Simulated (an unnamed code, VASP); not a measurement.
# WSe2 in VASP and in the unnamed code

```
W Se
1.0
     3.24379    0.00000    0.00000
    -1.62189    2.80920    0.00000
     0.00000    0.00000   24.45649
W Se
2 4
Direct
  0.00000 0.00000 0.25511
  0.33333 0.66667 0.51223
  0.33333 0.66667 0.32622
  0.66667 0.33333 0.18400
  0.66667 0.33333 0.58334
  0.00000 0.00000 0.44112
```

Alike in both runs: task single point; functional PBE; dispersion D3(BJ); k mesh 12 × 12 × 1; occupations gaussian, width 0.1 eV; no spin polarisation.

```csv
,VASP,unnamed code
version,VASP 6.6.1,unnamed code
potentials or method,"VASP PAW PBE potentials, release 64 (W_sv, Se)","scalar-relativistic, plane waves, PAW"
plane-wave cutoff (eV),400,420
valence electrons in the cell,52,92
```

|  | VASP | unnamed code | unnamed code less VASP |
| --- | --- | --- | --- |
| gap on the k mesh at the Fermi level (eV) | none | none | - |
| rms of the force components (eV/Å) | 0.031 | 0.045 | +0.0142 |

A gap of «none» marks a metal or a gap that the smearing closes. VASP's potentials hold 52 valence electrons a cell and the unnamed code's 92, so a difference there can come from the potentials and not from the codes. The unnamed code's warnings: xc potential rough in thin density.

Spin-orbit coupling is off throughout.

How long it took:

|  | VASP | unnamed code |
| --- | --- | --- |
| wall time | not given | 28 s |
| run on | 1 core | 2 threads |
| processor | Intel Xeon 8481C | Intel Xeon at 2.5 GHz (Skylake/Cascade Lake) |
| launch command | `mpirun -np 1 vasp_std > vasp.out` | `dft run input.yaml --threads 2 --pin off --max-ram 6144MiB --backend cpu --events-out ev --progress --plain --runs-dir out` |

Each run was timed once on a host shared with other jobs, which can slow it. A run may also have computed things that aren't shown. The unnamed code was a development build.
